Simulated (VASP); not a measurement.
# AgPtC2N2 (P-1) in VASP: notebook

The runs below take AgPtC2N2 through single point, relaxation of cell and atoms, with PBE.

Everything below comes from runs of VASP 6.6.1. Logs are shortened: lines on timing, memory, paths and dates and some standing lists are left out, and cuts for length are marked.

## (1) The cell of the first run

The typed cell holds 6 atoms: a = 3.041 Å, b = 6.049 Å, c = 6.048 Å, α = 124.03°, β = 78.09°, γ = 106.16°.

## (2) Single point, PBE, collinear spin

File INCAR:

```
  PREC = Accurate
  ENCUT = 600
  EDIFF = 1E-6
  ISMEAR = 0
  SIGMA = 0.1
  LREAL = F
  LASPH = T
  NELM = 200
  ALGO = Normal
  ISIF = 2
  LWAVE = F
  LCHARG = F
  ISPIN = 2
  MAGMOM = 1 1 0 0 0 0
  LORBIT = 11
  LMAXMIX = 4
  GGA = PE
  NBANDS = 32
  GGA_COMPAT = F
```

File KPOINTS:

```
Automatic mesh
0
Gamma
  4 4 2
```

File POSCAR:

```
AgPtC2N2
1.0
    3.0080631492     -0.2870970740      0.3406770950
   -1.0595389239      5.9156637993     -0.6856278403
    0.3900732796     -2.7696609989      5.3621695506
Ag Pt C N
1 1 2 2
Direct
    0.0000000000      0.0000000000      0.0000000000
    0.5000000000      0.5000000000      0.5000000000
    0.2000991553      0.1984394492      0.8021339939
    0.7999008447      0.8015605508      0.1978660061
    0.3126809636      0.3106944476      0.6880635680
    0.6873190364      0.6893055524      0.3119364320
```

Potentials or basis: VASP PAW PBE potentials, release 64 (Ag, Pt, C, N).

The run is started by

```
cat potpaw_PBE.64/Ag/POTCAR potpaw_PBE.64/Pt/POTCAR potpaw_PBE.64/C/POTCAR potpaw_PBE.64/N/POTCAR > POTCAR
mpirun -np 1 vasp_std > vasp.out
```

OUTCAR:

```text
PREC = Accurate
   ENCUT = 600
   EDIFF = 1E-6
   ISMEAR = 0
   LREAL = F
   LASPH = T
   NELM = 200
   ISIF = 2
   ISPIN = 2
   LORBIT = 11
   GGA = PE

 ion  position               nearest neighbor table
   1  0.000  0.000  0.000-   3 2.04   4 2.04   2 3.12   2 3.12   2 3.32   2 3.32
   2  0.500  0.500  0.500-   5 1.94   6 1.94   1 3.12   1 3.12   1 3.32   1 3.32
   3  0.200  0.198  0.802-   5 1.16   1 2.04
   4  0.800  0.802  0.198-   6 1.16   1 2.04
   5  0.313  0.311  0.688-   3 1.16   2 1.94
   6  0.687  0.689  0.312-   4 1.16   2 1.94

  LATTYP: Found a triclinic cell.
 ALAT       =     5.9662803366
 B/A-ratio  =     1.6540834268
 C/A-ratio  =     1.0136655690
 COS(alpha) =     0.0096663973
 COS(beta)  =     0.4622360435
 COS(gamma) =     0.8557523519

  Lattice vectors:

 A1 = (  -1.9485242253,  -5.6285667253,   0.3449507453)
 A2 = (  -1.2790585810,  -8.7745695257,  -4.3315909650)
 A3 = (   0.3900732796,  -2.7696609989,   5.3621695506)

Analysis of symmetry for initial positions (statically):
=====================================================================
 Subroutine PRICEL returns:
 Original cell was already a primitive cell.

 Routine SETGRP: Setting up the symmetry group for a
 triclinic supercell.

 Subroutine GETGRP returns: Found  2 space group operations
 (whereof  2 operations were pure point group operations)
 out of a pool of  2 trial point group operations.

The static configuration has the point symmetry S_2 .

Analysis of symmetry for dynamics (positions and initial velocities):
=====================================================================
 Subroutine PRICEL returns:
 Original cell was already a primitive cell.

 Routine SETGRP: Setting up the symmetry group for a
 triclinic supercell.

 Subroutine GETGRP returns: Found  2 space group operations
 (whereof  2 operations were pure point group operations)
 out of a pool of  2 trial point group operations.

The dynamic configuration has the point symmetry S_2 .

Analysis of structural, dynamic, and magnetic symmetry:
=====================================================================
 Subroutine PRICEL returns:
 Original cell was already a primitive cell.

 Routine SETGRP: Setting up the symmetry group for a
 triclinic supercell.

 Subroutine GETGRP returns: Found  2 space group operations
 (whereof  2 operations were pure point group operations)
 out of a pool of  2 trial point group operations.

The overall configuration has the point symmetry S_2 .

 Subroutine INISYM returns: Found  2 space group operations
 (whereof  2 operations are pure point group operations),
 and found     1 'primitive' translations

----------------------------------------------------------------------------------------

                                     Primitive cell

  volume of cell :      88.3652

  direct lattice vectors                    reciprocal lattice vectors
     3.008063149 -0.287097074  0.340677095     0.337483792  0.061268236  0.007095791
    -1.059538924  5.915663799 -0.685627840     0.006743637  0.181031093  0.093015381
     0.390073280 -2.769660999  5.362169551    -0.020579240  0.019254757  0.197934167

  length of vectors
     3.040876440  6.048783882  6.047812952     0.343073544  0.203640846  0.199930451

  position of ions in fractional coordinates (direct lattice)
     0.000000000  0.000000000  0.000000000
     0.500000000  0.500000000  0.500000000
     0.200099155  0.198439449  0.802133994
     0.799900845  0.801560551  0.197866006
     0.312680964  0.310694448  0.688063568
     0.687319036  0.689305552  0.311936432

  ion indices of the primitive-cell ions
   primitive index   ion index
                 1           1
                 2           2
                 3           3
                 4           4
                 5           5
                 6           6

----------------------------------------------------------------------------------------
[... 29 lines left out ...]
  0.500000 -0.000000  0.000000      1.000000
  0.000000  0.250000  0.000000      2.000000
  0.250000  0.250000  0.000000      2.000000
  0.500000  0.250000  0.000000      2.000000
[... 12 lines left out ...]
  0.250000  0.500000  0.500000      2.000000
  0.500000  0.500000  0.500000      1.000000
   k-points           NKPTS =     20   k-points in BZ     NKDIM =     20   number of bands    NBANDS=     32
   number of dos      NEDOS =    301   number of ions     NIONS =      6
   total plane-waves  NPLWV =  55296
   dimension x,y,z NGX =    24 NGY =   48 NGZ =   48
   dimension x,y,z NGXF=    48 NGYF=   96 NGZF=   96
   ions per type =               1   1   2   2
   NGX,Y,Z   is equivalent  to a cutoff of  13.12, 13.19, 13.19 a.u.
   NGXF,Y,Z  is equivalent  to a cutoff of  26.24, 26.38, 26.39 a.u.
 SYSTEM =  unknown system
   PREC   = accura    normal or accurate (medium, high low for compatibility)
   ISTART =      0    job   : 0-new  1-cont  2-samecut
   ICHARG =      2    charge: 1-file 2-atom 10-const
   ISPIN  =      2    spin polarized calculation?
   LNONCOLLINEAR =      F non collinear calculations
   LSORBIT =      F    spin-orbit coupling
   LASPH  =      T    aspherical Exc in radial PAW
   ENCUT  =  600.0 eV  44.10 Ry    6.64 a.u.   6.07 12.08 12.08*2*pi/ulx,y,z
   NELM   =    200;   NELMIN=  2; NELMDL= -5     # of ELM steps
   EDIFF  = 0.1E-05   stopping-criterion for ELM
   LREAL  =      F    real-space projection
   EDIFFG = 0.1E-04   stopping-criterion for IOM
   NSW    =      0    number of steps for IOM
   IBRION =     -1    ionic relax: 0-MD 1-quasi-New 2-CG
   NFREE  =      0    steps in history (QN), initial steepest desc. (CG)
   ISIF   =      2    stress and relaxation
   ISYM   =      2    0-nonsym 1-usesym 2-fastsym
   POTIM  = 0.5000    time-step for ionic-motion
   TEBEG  =    0.0;   TEEND  =   0.0 temperature during run
   PSTRESS=    0.0 pullay stress
   NELECT =      39.0000    total number of electrons
   NUPDOWN=      -1.0000    fix difference up-down
   EMIN   =  10.00;   EMAX   =-10.00  energy-range for DOS
   EFERMI =   0.00;   METHOD = LEGACY
   ISMEAR =     0;   SIGMA  =   0.10  broadening in eV -4-tet -1-fermi 0-gaus
   EFERMI_NEDOS =   21; number of points for ismear=-14 and -15
   IALGO  =     38    algorithm
   IMIX   =      4    mixing-type and parameters
     AMIX     =   0.40;   BMIX     =  1.00
     AMIX_MAG =   1.60;   BMIX_MAG =  1.00
  volume/ion in A,a.u.               =      14.73        99.39
  Fermi-wavevector in a.u.,A,eV,Ry     =   1.246434  2.355418 21.137973  1.553597
  Thomas-Fermi vector in A             =   2.380611
   LORBIT       =     11    0 simple, 1 ext, 2 COOP (PROOUT), +10 PAW based schemes
   GGA     = PE    functional components
   LHFCALC =     F    Hartree Fock is set to
   AEXX    =    0.0000 exact exchange contribution
   IVDW    =     0    specifies the selected vdW correction
   LEPSILON=     F    determine dielectric tensor
   LRPA    =     F    only Hartree local field effects (RPA)
 spin polarized calculation
 Gauss-broadening in eV      SIGMA  =   0.10
  energy-cutoff  :      600.00
  volume of cell :       88.37
 maximum number of plane-waves:      2971
   NGX = 13   NGY = 25   NGZ = 25

 number of electron      38.9999997 magnetization      -0.0001114

 number of electron      38.9999997 magnetization       0.0001251

 Free energy of the ion-electron system (eV)
  ---------------------------------------------------
  ext. energy  EPLUGINS =         0.00000000
  ---------------------------------------------------
  free energy    TOTEN  =       -40.76445148 eV

  energy without entropy =      -40.75620758  energy(sigma->0) =      -40.76032953

 E-fermi :   2.9675     XC(G=0): -10.1522

 val. band max:        2.9435353862   @ k =   0.5000   0.5000   0.0000
 cond. band min:       2.9790367825   @ k =   0.0000   0.0000   0.0000
 fundamental gap:      0.0355013963
 Fermi energy:         2.9674624158

 spin component 1

 k-point     1 :       0.0000    0.0000    0.0000
  band No.  band energies     occupation
      1     -14.9656      1.00000
      2     -14.4463      1.00000
      3      -6.2733      1.00000
      4      -4.3804      1.00000
      5      -4.1977      1.00000
      6      -2.8005      1.00000
[... 669 lines left out ...]
     30      13.7906      0.00000
     31      15.1611      0.00000
 Fermi energy:         2.9674624158

 spin component 2

 k-point     1 :       0.0000    0.0000    0.0000
  band No.  band energies     occupation
      1     -14.9656      1.00000
      2     -14.4463      1.00000
      3      -6.2734      1.00000
      4      -4.3804      1.00000
      5      -4.1977      1.00000
      6      -2.8005      1.00000
[... 669 lines left out ...]
     30      13.7907      0.00000
     31      15.1612      0.00000
 [bands above 31 left out]

------------------------ aborting loop because EDIFF is reached ----------------------------------------

  FORCE on cell =-STRESS in cart. coord.  units (eV):
  Direction    XX          YY          ZZ          XY          YZ          ZX
  --------------------------------------------------------------------------------------
  -------------------------------------------------------------------------------------
  Total       -0.0808264      0.5469308      0.1618157      0.0379292     -0.3263960     -0.0614068
  in kB       -1.4654884      9.9165714      2.9339294      0.6877057     -5.9179858     -1.1133855
  external PRESSURE =       3.7950041 kB  Pullay stress =       0.0000000 kB

 VOLUME and BASIS-vectors are now :
 -----------------------------------------------------------------------------
  energy-cutoff  :      600.00
  volume of cell :       88.37
      direct lattice vectors                 reciprocal lattice vectors
     3.008063149 -0.287097074  0.340677095     0.337483792  0.061268236  0.007095791
    -1.059538924  5.915663799 -0.685627840     0.006743637  0.181031093  0.093015381
     0.390073280 -2.769660999  5.362169551    -0.020579240  0.019254757  0.197934167

 POSITION                                       TOTAL-FORCE (eV/Angst)
 -----------------------------------------------------------------------------------
      0.00000      0.00000      0.00000         0.000000      0.000000      0.000000
      1.16930      1.42945      2.50861         0.000000      0.000000      0.000000
      0.70455     -1.10519      4.23329        -0.056143     -0.307261      0.227194
      1.63405      3.96409      0.78393         0.056143      0.307261     -0.227194
      0.87977     -0.15751      3.58302         0.050588      0.288899     -0.213291
      1.45883      3.01641      1.43420        -0.050588     -0.288899      0.213291
 -----------------------------------------------------------------------------------
    total drift:                                0.000000      0.000000      0.000000

  FREE ENERGIE OF THE ION-ELECTRON SYSTEM (eV)
  ---------------------------------------------------
  free  energy   TOTEN  =       -40.7644514773 eV

  energy  without entropy=      -40.7562075758  energy(sigma->0) =      -40.76032953

 total charge

# of ion       s       p       d       tot
------------------------------------------
    1        0.471   0.382   9.066   9.919
    2        0.644   0.505   8.078   9.227
    3        0.944   1.643   0.000   2.588
    4        0.944   1.643   0.000   2.588
    5        1.283   2.637   0.000   3.920
    6        1.283   2.637   0.000   3.920
--------------------------------------------------
tot          5.569   9.448  17.145  32.162

 magnetization (x)

# of ion       s       p       d       tot
------------------------------------------
    1        0.000  -0.000   0.000   0.000
    2        0.000  -0.000   0.000   0.000
    3        0.000   0.000   0.000   0.000
    4        0.000   0.000   0.000   0.000
    5        0.000  -0.000   0.000  -0.000
    6        0.000  -0.000   0.000  -0.000
--------------------------------------------------
tot          0.000  -0.000   0.000   0.000
```

It took 3.1 min on 1 thread of Oxide Virtual Turin-like, shared host; peak memory 0.3 GiB.

What came out:

| Property | Result |
| --- | --- |
| Free energy | -40.7645 eV |
| Pressure | 0.4 GPa |
| Largest force | 0.386 eV/Å |
| Net moment | 0.00 μB per cell |
| Valence electrons inside the program's atomic spheres | Ag 9.92; Pt 9.23; C 2.59; N 3.92 |

Forces in eV/Å, atoms in the order of the input:
```
Ag   0.000  0.000  0.000
Pt   0.000  0.000  0.000
C   -0.056 -0.307  0.227
C    0.056  0.307 -0.227
N    0.051  0.289 -0.213
N   -0.051 -0.289  0.213
```

Stress tensor (GPa, compression positive):
```
-0.15  0.07 -0.11
 0.07  0.99 -0.59
-0.11 -0.59  0.29
```

Caveat: the k points lie up to 0.54 Å⁻¹ apart; spin-orbit coupling is left out, which moves the levels of the heavy elements.

## (3) Relaxation of cell and atoms, PBE

File INCAR:

```
ALGO = Normal ; EDIFF = 1E-7
EDIFFG = -0.04 ; ENCUT = 600
GGA = PE ; GGA_COMPAT = F
IBRION = 2 ; ISIF = 3
ISMEAR = 0 ; LASPH = T
LCHARG = F ; LREAL = F
LWAVE = F ; NELM = 120
NELMIN = 4 ; NSW = 90
PREC = Accurate ; SIGMA = 0.1
```

File KPOINTS:

```
k-points
0
Gamma
  6 4 4
```

File POSCAR:

```
AgPtC2N2
1.0
    3.0408764399      0.0000000000      0.0000000000
   -0.4353391251      5.6591554214      0.0000000000
   -1.3574448497     -2.7178594355      5.1348889592
Ag Pt C N
1 1 2 2
Direct
    0.0000000000      0.0000000000      0.0000000000
    0.5000000000      0.5000000000      0.0000000000
    0.8037937000      0.8021339939      0.6036945447
    0.1962063000      0.1978660061      0.3963054553
    0.6900500841      0.6880635680      0.3773691205
    0.3099499159      0.3119364320      0.6226308795
```

Potentials or basis: VASP PAW PBE potentials, release 64 (Ag, Pt, C, N).

The run is started by

```
cat potpaw_PBE.64/Ag/POTCAR potpaw_PBE.64/Pt/POTCAR potpaw_PBE.64/C/POTCAR potpaw_PBE.64/N/POTCAR > POTCAR
mpirun -np 1 vasp_std > vasp.out
```

Run time: 56 min. Hardware: 1 thread of Oxide Virtual Turin-like, shared host; peak memory 0.32 GiB.

The run converged. Its results:

| Property | Result |
| --- | --- |
| Free energy | -40.7259 eV |
| Relaxed volume | 14.48 Å³/atom |
| Relaxed cell | a = 3.073 Å, b = 5.516 Å, c = 6.026 Å, α = 117.37°, β = 104.57°, γ = 90.33° |
| Space group after relaxing (to 0.1 Å) | Immm (No. 71) |
| Energy gained by relaxing | 3.1 meV/atom |
| Ionic steps | 41 |
| Pressure after relaxing | 0.1 GPa |
| Largest force after relaxing | 0.021 eV/Å |
| Band gap on the k mesh | zero (an odd number of electrons rules out a gap without spin polarisation) |

Forces on the atoms (eV/Å):
```
Ag   0.000  0.000  0.000
Pt   0.000  0.000  0.000
C   -0.007 -0.006  0.019
C    0.007  0.006 -0.019
N    0.002  0.010  0.012
N   -0.002 -0.010 -0.012
```

Stress tensor (GPa, compression positive):
```
-0.07  0.05 -0.01
 0.05  0.11  0.04
-0.01  0.04  0.24
```

The path:
```csv
step,energy change (eV),largest force (eV/Å),pressure (GPa),volume (Å³)
1,0.0000,0.4729,0.03,88.37
3,-0.0016,0.0768,-0.47,88.37
5,-0.0034,0.1149,0.21,88.01
7,-0.0066,0.3439,0.34,87.73
9,-0.0077,0.2177,-0.33,87.67
11,-0.0079,0.1234,-0.17,87.67
13,-0.0092,0.1213,-0.10,87.54
15,-0.0117,0.1206,0.26,87.01
17,-0.0122,0.1275,0.38,86.99
19,-0.0129,0.0426,-0.12,87.06
21,-0.0134,0.0992,-0.17,87.02
23,-0.0136,0.2404,-0.21,86.98
25,-0.0138,0.2292,-0.15,86.97
27,-0.0146,0.1794,0.11,86.90
29,-0.0152,0.0918,0.44,86.81
31,-0.0169,0.1662,0.34,86.89
33,-0.0173,0.2842,0.26,86.95
35,-0.0181,0.0368,-0.25,87.03
37,-0.0183,0.0177,-0.18,87.00
39,-0.0185,0.0874,-0.04,86.93
41,-0.0185,0.0206,0.09,86.91
```

Final structure:
```cif
data_structure
_symmetry_space_group_name_H-M 'P 1'
_symmetry_Int_Tables_number 1
_cell_length_a 3.0728
_cell_length_b 5.5164
_cell_length_c 6.0258
_cell_angle_alpha 117.373
_cell_angle_beta 104.571
_cell_angle_gamma 90.327
_cell_volume 86.91
loop_
_atom_site_label
_atom_site_type_symbol
_atom_site_fract_x
_atom_site_fract_y
_atom_site_fract_z
_atom_site_occupancy
Ag1 Ag 0.00000 0.00000 0.00000 1
Pt1 Pt 0.50000 0.50000 0.00000 1
C1 C 0.80350 0.80259 0.60494 1
C2 C 0.19650 0.19741 0.39506 1
N1 N 0.68876 0.68855 0.37763 1
N2 N 0.31124 0.31145 0.62237 1
```

Levels at points of the mesh, in eV from the Fermi level:
| k point | band 17 | band 18 | band 19 | band 20 | band 21 | band 22 |
| --- | --- | --- | --- | --- | --- | --- |
| (0.00, 0.00, 0.00) | -1.23 | -0.66 | -0.46 | 0.01 | 0.74 | 5.38 |
| (0.50, 0.00, 0.00) | -1.40 | -1.01 | -0.78 | 1.18 | 3.00 | 3.39 |
| (0.00, 0.50, 0.00) | -2.03 | -1.11 | -0.87 | -0.51 | 3.85 | 4.79 |
| (0.50, 0.50, 0.00) | -0.76 | -0.69 | -0.11 | 0.74 | 1.46 | 3.36 |
| (0.00, 0.00, 0.50) | -0.66 | -0.59 | -0.32 | 0.54 | 3.21 | 4.70 |
| (0.50, 0.00, 0.50) | -1.41 | -1.01 | -0.78 | 1.18 | 3.01 | 3.40 |
| (0.00, 0.50, 0.50) | -2.04 | -1.09 | -0.87 | -0.51 | 3.85 | 4.79 |
| (0.50, 0.50, 0.50) | -0.74 | -0.69 | -0.10 | 0.72 | 1.47 | 3.39 |

Caveat: the k points lie up to 0.36 Å⁻¹ apart in the final cell, too coarse for converged energies and pressures of a metal; spin-orbit coupling is left out, which moves the levels of the heavy elements; an odd number of electrons without spin polarisation forces a metal; a magnetic or distorted state may lie lower.

The gap in the log of VASP goes by the Fermi energy; the results here count the filled bands.